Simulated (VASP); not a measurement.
Input of a VASP 6.6.1 run:

The input INCAR:

```
PREC = Accurate ; ENCUT = 700
EDIFF = 1E-6 ; ISMEAR = 0
SIGMA = 0.02 ; LREAL = F
LASPH = T ; NELM = 200
ALGO = Normal ; ISIF = 2
LWAVE = F ; LCHARG = T
LMAXMIX = 4 ; LDAU = T
LDAUTYPE = 2 ; LDAUL = 2 -1
LDAUU = 3.32 0 ; LDAUJ = 0 0
LDAUPRINT = 1 ; GGA = PE
LELF = T ; LVHAR = T
NBANDS = 31 ; GGA_COMPAT = F
```

KPOINTS

```
Automatic mesh
0
Gamma
  12 12 8
```

The input POSCAR:

```
CoO
1.0
    3.1976457435      0.0000000000      0.0000000000
   -1.5988228718      2.7692424462      0.0000000000
    0.0000000000      0.0000000000      5.2287097100
Co O
2 2
Direct
    0.0000000000      0.0000000000      0.0034741400
    0.3333333333      0.6666666667      0.5033624100
    0.0000000000      0.0000000000      0.3716088500
    0.3333333333      0.6666666667      0.8715556000
```

Potentials or basis: VASP PAW PBE potentials, release 64 (Co_sv, O).

The run is started by

```bash
$ cat potpaw_PBE.64/Co_sv/POTCAR potpaw_PBE.64/O/POTCAR > POTCAR
$ mpirun -np 1 vasp_std > vasp.out
```

Q: Predict the pressure.

A: -15.1 GPa.

Q: What does it give for the band gap on the k mesh?

A: Zero (bands 23 and 24 overlap by 1.39 eV).

Eigenvalues of the final occupation matrices:
| site | spin | trace | eigenvalues |
| --- | --- | --- | --- |
| site 1 d | 1 | 3.42 | 0.56 0.56 0.56 0.87 0.87 |
| site 1 d | 2 | 3.42 | 0.56 0.56 0.56 0.87 0.87 |
| site 2 d | 1 | 3.42 | 0.56 0.56 0.56 0.87 0.87 |
| site 2 d | 2 | 3.42 | 0.56 0.56 0.56 0.87 0.87 |

Caveat: the stress differs along the axes, from -18 to -10 GPa; the run has no spin polarisation; U without spin polarisation on a metal has little footing. Spin polarisation is off, so any magnetic state and its effect on volume and gap are missing.

Time and hardware: the PBE+U single point behind this (4 atoms in its input) took 3.2 min of wall time on one MPI rank of Intel Xeon Platinum 8488C (Sapphire Rapids). The host was shared with other jobs.
